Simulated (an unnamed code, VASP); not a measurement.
VPtSe2: VASP beside the unnamed code

INCAR

```
SYSTEM = VPtSe2
ALGO = Normal
EDIFF = 1E-7
EDIFFG = -0.04
ENCUT = 600
GGA = PE
IBRION = 2
ISIF = 3
ISMEAR = 0
ISPIN = 2
LASPH = .TRUE.
LCHARG = .FALSE.
LMAXMIX = 4
LORBIT = 11
LREAL = .FALSE.
LWAVE = .FALSE.
MAGMOM = 2 0 0 0
NELM = 150
NSW = 90
PREC = Accurate
SIGMA = 0.1
```

Contents of KPOINTS:

```
k-points
0
G
  4 4 4
  0 0 0
```

The input POSCAR:

```
VPtSe2
1.0
    4.2571526700      0.0000000000      0.0000000000
    0.0000000000      4.2571526700      0.0000000000
    0.0000000000      0.0000000000      4.5280736300
V Pt Se
1 1 2
Direct
    0.0000000000      0.0000000000      0.0000000000
    0.5000000000      0.5000000000      0.0000000000
    0.5000000000      0.0000000000      0.5000000000
    0.0000000000      0.5000000000      0.5000000000
```

Input for the unnamed code:

```yaml
crystal:
  lattice:
    - [4.25715267, 0.0, 0.0]
    - [0.0, 4.25715267, 0.0]
    - [0.0, 0.0, 4.52807363]
  atoms:
    - { symbol: V, position: [0.0, 0.0, 0.0], spin: 2.0 }
    - { symbol: Pt, position: [0.5, 0.5, 0.0] }
    - { symbol: Se, position: [0.5, 0.0, 0.5] }
    - { symbol: Se, position: [0.0, 0.5, 0.5] }
basis:
  ecutwfc: 420
kpoints:
  mp_grid: { grid: [4, 4, 4] }
hamiltonian:
  xc: pbe
scf:
  occupations: { method: gaussian, width: 0.1 }
  lower_state_search: "off"
output:
  forces: true
  stress: true
  eigenvalues: true
  populations: true
magnetization:
  spin_polarized: true
relax:
  adjacent_minimum: "off"
  f_tol: 0.04
  max_steps: 70
  cell: { stress_tol: 0.4 }
```

Change from the starting cell: species swapped into the ErIn2Sn type (P4/mmm, No. 123).

Alike in both runs: task relaxation of cell and atoms; functional PBE; k mesh 4 × 4 × 4; occupations gaussian, width 0.1 eV; collinear spin.

|  | VASP | unnamed code |
| --- | --- | --- |
| version | VASP 6.6.1 | unnamed code |
| potentials or method | VASP PAW PBE potentials, release 64 (V_sv, Pt, Se), cutoff 600 eV | scalar-relativistic, plane waves, PAW |
| valence electrons in the cell | 35 | 63 |

|  | VASP | unnamed code | unnamed code less VASP |
| --- | --- | --- | --- |
| gap on the k mesh at the Fermi level, each at its own relaxed structure (eV) | none | none | - |
| net moment per atom (μB) | 0.51 | 0.50 | -0.010 |
| size of the moment on the site where the two differ most (μB) | 1.97 | 1.93 | -0.048 |
| relaxed volume (Å³/atom) | 16.64 | 16.57 | -0.062 |
| relaxed length of the cell vector where the two differ most in proportion (Å) | 4.451 | 4.441 | -0.0097 |

Site moments also hang on the region over which each program counts them. A gap of «none» marks a metal or a gap that the smearing closes. VASP's potentials hold 35 valence electrons a cell and the unnamed code's 63, so a difference there can come from the potentials and not from the codes.

The k mesh is coarse, so the values compare programs but aren't converged. Spin-orbit coupling is off throughout. Noted on VASP's run: the volume moved by over 15 %.

How long it took:

- unnamed code: 178 s of wall time on 1 thread of an Intel Xeon at 2.5 GHz (Skylake/Cascade Lake), started by `dft run input.yaml --threads 1 --pin off --max-ram 2560MiB --backend cpu --events-out ev --progress --plain --runs-dir out`.

Each run was timed once on a shared host, so it is rough. The unnamed code's time covers its whole relaxation, of 10 steps. The unnamed code was a development build. These times show the scale of the cost.
